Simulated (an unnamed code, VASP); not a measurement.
**LiTiH6O2F6 in VASP and in the unnamed code**

```
Li Ti H O F
1.0
     6.13591    0.00000    0.00000
    -3.06796    5.31385    0.00000
     0.00000    0.00000    5.61519
Li Ti H O F
1 1 6 2 6
Direct
  0.00000 0.00000 0.50000
  0.00000 0.00000 0.00000
  0.18593 0.49315 0.27606
  0.50685 0.69278 0.27606
  0.49315 0.18593 0.72394
  0.30722 0.81407 0.27606
  0.69278 0.50685 0.72394
  0.81407 0.30722 0.72394
  0.33333 0.66667 0.32299
  0.66667 0.33333 0.67702
  0.25010 0.01186 0.23414
  0.98814 0.23824 0.23414
  0.01186 0.25010 0.76586
  0.76176 0.74990 0.23414
  0.23824 0.98814 0.76586
  0.74990 0.76176 0.76586
```

Alike in both runs: task electric field gradients; functional PBE; k mesh 5 × 5 × 4; occupations fermi-dirac, width 0.02 eV; collinear spin.

```csv
,VASP,unnamed code
version,VASP 6.6.1,unnamed code
potentials or method,"VASP PAW PBE potentials, release 64 (Li_sv, Ti_sv, H, O, F)","plane-wave PAW, scalar-relativistic"
plane-wave cutoff (eV),520,420
valence electrons in the cell,75,75
```

```csv
,VASP,unnamed code,unnamed code less VASP
rms of the force components (eV/Å),0.021,0.045,+0.0248
net moment per atom (μB),0.06,0.06,0.000
size of the moment on the site where the two differ most (μB),0.88,0.70,-0.179
size of Vzz on the site where it differs most (V/Å²),137.5,144.2,+6.72
```

Site moments also hang on the region over which each program counts them. Atom by atom the forces differ by 0.029 eV/Å (rms over components).

Noted on VASP's run: the cutoff is under 1.25 times that of the potentials, so the pressure is a little rough.

How long it took:

- unnamed code: 17 s of wall time on 1 thread of an AMD EPYC 9R45 (Zen 5), started by `dft run input.yaml --threads 1 --pin off --max-ram 3072MiB --backend cpu --events-out ev --progress --plain --runs-dir out`.

Each time is that of a single run on a host shared with other jobs, which can slow it. A run may also have computed things that aren't shown. The unnamed code was a development build. These times show the scale of the cost.
